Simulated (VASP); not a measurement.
# NiO (P-6m2) in VASP: a series of runs, part 2 of 2

VASP 6.6.1. Earlier steps stand in the parts before.

### 4 Single point, LDA+U, collinear spin, antiferromagnetic start

Input file INCAR:

```
SYSTEM = NiO
PREC     = Accurate       ! precision mode
ENCUT    = 600            ! plane-wave cutoff, eV
EDIFF    = 1E-6           ! SCF threshold, eV
ISMEAR   = 0              ! smearing method
SIGMA    = 0.05           ! smearing width, eV
LREAL    = .FALSE.        ! projectors in reciprocal space
LASPH    = .TRUE.         ! aspherical terms in the spheres
NELM     = 200            ! most SCF steps
ALGO     = Normal         ! electronic algorithm
ISIF     = 2              ! what is computed and relaxed
LWAVE    = .FALSE.        ! write WAVECAR
LCHARG   = .FALSE.        ! write CHGCAR
ISPIN    = 2              ! spin polarisation
MAGMOM   = 1.65 -1.65 0 0 ! initial moments
LORBIT   = 11             ! projections on sites
LMAXMIX  = 4              ! l up to which the mixer works
LDAU     = .TRUE.         ! DFT+U
LDAUTYPE = 2            
LDAUL    = 2 -1           ! shell
LDAUU    = 3 0            ! U, eV
LDAUJ    = 0 0          
LDAUPRINT= 1            
GGA      = CA             ! functional
NBANDS   = 28             ! bands
GGA_COMPAT= .FALSE.
```

Input file KPOINTS:

```
regular mesh
0
G
  8 8 8
  0 0 0
```

Input file POSCAR:

```
NiO
1.0
    2.7830607900      0.0000000000      0.0000000000
   -1.3915303900      2.4102013400      2.7161294400
    0.0000000000      0.0000000000      5.4322588800
Ni O
2 2
Direct
    0.0000000000      0.0000000000      0.0000000000
    0.0000000000      0.0000000000      0.5000000000
    0.6666666667      0.3333333333      0.0833333333
    0.6666666667      0.3333333333      0.5833333333
```

Potentials or basis: VASP PAW LDA potentials, release 64 (Ni, O).

Started as:

```bash
> cat potpaw_LDA.64/Ni/POTCAR potpaw_LDA.64/O/POTCAR > POTCAR
> mpirun -np 1 vasp_std > vasp.out
```

OUTCAR:

```text
SYSTEM = NiO
   PREC = Accurate
   ENCUT = 600
   EDIFF = 1E-6
   ISMEAR = 0
   LREAL = .FALSE.
   LASPH = .TRUE.
   NELM = 200
   ISIF = 2
   ISPIN = 2
   LORBIT = 11
   GGA = CA

 ion  position               nearest neighbor table
   1  0.000  0.000  0.000-   4 2.10   3 2.10   3 2.10   4 2.10   3 2.10   4 2.10   2 2.72   2 2.72
                             2 2.78   2 2.78   2 2.78   2 2.78
   2  0.000  0.000  0.500-   3 2.10   4 2.10   4 2.10   3 2.10   4 2.10   3 2.10   1 2.72   1 2.72
                             1 2.78   1 2.78   1 2.78   1 2.78
   3  0.667  0.333  0.083-   2 2.10   1 2.10   1 2.10   2 2.10   1 2.10   2 2.10
   4  0.667  0.333  0.583-   1 2.10   2 2.10   2 2.10   1 2.10   2 2.10   1 2.10

  LATTYP: Found a body centered orthorhombic cell.
 ALAT       =     2.7830607900
 B/A-ratio  =     1.7320508044
 C/A-ratio  =     1.9519009069

  Lattice vectors:

 A1 = (   1.3915304000,   2.4102013400,  -2.7161294400)
 A2 = (  -1.3915304000,  -2.4102013400,  -2.7161294400)
 A3 = (  -1.3915303900,   2.4102013400,   2.7161294400)

Analysis of symmetry for initial positions (statically):
=====================================================================
 Subroutine PRICEL returns following result:

  LATTYP: Found a hexagonal cell.
 ALAT       =     2.7830607887
 C/A-ratio  =     0.9759504539
[... 12 lines left out ...]
 Subroutine GETGRP returns: Found  4 space group operations
 (whereof  4 operations were pure point group operations)
 out of a pool of  8 trial point group operations.

The static configuration has the point symmetry C_2v.

Analysis of symmetry for dynamics (positions and initial velocities):
=====================================================================
 Subroutine PRICEL returns following result:

  LATTYP: Found a hexagonal cell.
 ALAT       =     2.7830607887
 C/A-ratio  =     0.9759504539
[... 12 lines left out ...]
 Subroutine GETGRP returns: Found  4 space group operations
 (whereof  4 operations were pure point group operations)
 out of a pool of  8 trial point group operations.

The dynamic configuration has the point symmetry C_2v.

Analysis of structural, dynamic, and magnetic symmetry:
=====================================================================
[... 234 lines left out ...]
 Free energy of the ion-electron system (eV)
  ---------------------------------------------------
  ext. energy  EPLUGINS =         0.00000000
  ---------------------------------------------------
  free energy    TOTEN  =       -23.13594373 eV

  energy without entropy =      -23.13594373  energy(sigma->0) =      -23.13594373

 E-fermi :   7.1995     XC(G=0): -13.1699

 val. band max:        7.0337549967   @ k =   0.0000   0.0000   0.0000
 cond. band min:       7.3720870078   @ k =   0.3750   0.3750   0.1250
 fundamental gap:      0.3383320111
 Fermi energy:         7.1995106459

 spin component 1

 k-point     1 :       0.0000    0.0000    0.0000
  band No.  band energies     occupation
      1     -12.2955      1.00000
      2     -10.2995      1.00000
      3       0.5148      1.00000
      4       0.9252      1.00000
      5       1.6348      1.00000
      6       2.4027      1.00000
[... 1481 lines left out ...]
     27      24.6349      0.00000
     28      26.0010      0.00000

 [... further k-points ...]
[... 5 lines left out ...]
  --------------------------------------------------------------------------------------
  -------------------------------------------------------------------------------------
  Total       -2.7518372     -2.5123592     -4.6191155     -0.0000000      0.0000000      0.0000000
  in kB     -120.9976247   -110.4678332   -203.1014045     -0.0000002      0.0000000      0.0000000
  external PRESSURE =    -144.8556208 kB  Pullay stress =       0.0000000 kB

 VOLUME and BASIS-vectors are now :
 -----------------------------------------------------------------------------
  energy-cutoff  :      600.00
  volume of cell :       36.44
      direct lattice vectors                 reciprocal lattice vectors
     2.783060790  0.000000000  0.000000000     0.359316621  0.207451548  0.000000000
    -1.391530390  2.410201340  2.716129440     0.000000000  0.414903097  0.000000000
     0.000000000  0.000000000  5.432258880     0.000000000 -0.207451548  0.184085483

 POSITION                                       TOTAL-FORCE (eV/Angst)
 -----------------------------------------------------------------------------------
      0.00000      0.00000      0.00000         0.000000      0.279316     -0.000000
      0.00000      0.00000      2.71613         0.000000      0.279316     -0.000000
      1.39153      0.80340      1.35806        -0.000000     -0.279316      0.000000
      1.39153      0.80340      4.07419        -0.000000     -0.279316      0.000000
 -----------------------------------------------------------------------------------
    total drift:                               -0.000007     -0.000055     -0.000023

  FREE ENERGIE OF THE ION-ELECTRON SYSTEM (eV)
  ---------------------------------------------------
  free  energy   TOTEN  =       -23.1359437330 eV

  energy  without entropy=      -23.1359437300  energy(sigma->0) =      -23.13594373

 total charge

# of ion       s       p       d       tot
------------------------------------------
    1        0.342   0.432   8.273   9.048
    2        0.342   0.432   8.273   9.048
    3        1.548   3.381   0.000   4.929
    4        1.548   3.381   0.000   4.929
--------------------------------------------------
tot          3.781   7.627  16.547  27.955

 magnetization (x)

# of ion       s       p       d       tot
------------------------------------------
    1        0.006   0.008   1.519   1.533
    2       -0.006  -0.008  -1.519  -1.533
    3        0.000   0.000   0.000   0.000
    4        0.000   0.000   0.000   0.000
--------------------------------------------------
tot          0.000   0.000   0.000   0.000
```

stdout:

```text
POSCAR found type information on POSCAR NiO
 POSCAR found :  2 types and       4 ions
 scaLAPACK will be used
 LDA part: xc-table for (Slater(with rela. corr.)+CA(PZ))
 , standard interpolation
 POSCAR, INCAR and KPOINTS ok, starting setup
 FFT: planning ... GRIDC
 FFT: planning ... GRID_SOFT
 FFT: planning ... GRID
 WAVECAR not read
 entering main loop
```

It took 10 min on 1 thread of Oxide Virtual Turin-like, shared host; peak memory 0.26 GiB.

What came out:

| Item | Value |
| --- | --- |
| Free energy | -23.1359 eV |
| Pressure | -14.5 GPa |
| Largest force | 0.279 eV/Å |
| Band gap on the k mesh | 0.34 eV |
| Net moment | 0.00 μB per cell |
| Site moments | Ni +1.53, -1.53; O +0.00 μB |
| Valence electrons inside the program's atomic spheres | Ni 9.05; O 4.93 |

Forces on the atoms (eV/Å):
```
Ni   0.000  0.279  0.000
Ni   0.000  0.279  0.000
O    0.000 -0.279  0.000
O    0.000 -0.279  0.000
```

Stress tensor (GPa, compression positive):
```
-12.10   0.00   0.00
  0.00 -11.05   0.00
  0.00   0.00 -20.31
```

Levels at points of the mesh, in eV from the valence-band top:
Spin up:
```csv
k point,band 12,band 13,band 14,band 15,band 16,band 17,band 18,band 19,band 20,band 21
"(0.00, 0.00, 0.00)",-1.91,-1.90,-1.77,0.00,0.00,0.58,1.63,1.78,5.68,11.71
"(0.50, 0.00, 0.00)",-2.19,-1.90,-1.38,-1.09,-0.57,0.76,1.99,5.66,6.51,9.72
"(0.00, 0.50, 0.00)",-2.30,-1.65,-1.49,-1.29,-0.59,0.80,1.55,6.49,7.81,8.03
"(0.00, 0.00, 0.50)",-2.68,-1.64,-1.37,-1.08,-0.44,0.68,1.21,5.97,6.19,12.04
"(0.50, 0.00, 0.50)",-2.20,-2.11,-1.61,-1.04,-0.56,0.84,1.32,7.42,7.50,10.44
```
Spin down:
```tsv
k point	band 14	band 15	band 16	band 17	band 18	band 19
(0.00, 0.00, 0.00)	-1.77	0.00	0.00	0.58	1.63	1.78
(0.50, 0.00, 0.00)	-1.38	-1.09	-0.57	0.76	1.99	5.66
(0.00, 0.50, 0.00)	-1.49	-1.29	-0.59	0.80	1.55	6.49
(0.00, 0.00, 0.50)	-1.37	-1.08	-0.44	0.68	1.21	5.97
(0.50, 0.00, 0.50)	-1.61	-1.04	-0.56	0.84	1.32	7.42
```

Eigenvalues of the final occupation matrices:
```tsv
site	spin	trace	eigenvalues
site 1 d	1	4.91	0.97 0.97 0.97 1.00 1.00
site 1 d	2	3.39	0.26 0.26 0.94 0.95 0.97
site 2 d	1	3.39	0.26 0.26 0.94 0.95 0.97
site 2 d	2	4.91	0.97 0.97 0.97 1.00 1.00
```

Caveat: the stress differs along the axes, from -20 to -11 GPa. The state reached can hang on the start; a lower one may exist.

The gap in the log of VASP goes by the Fermi energy; the results here count the filled bands.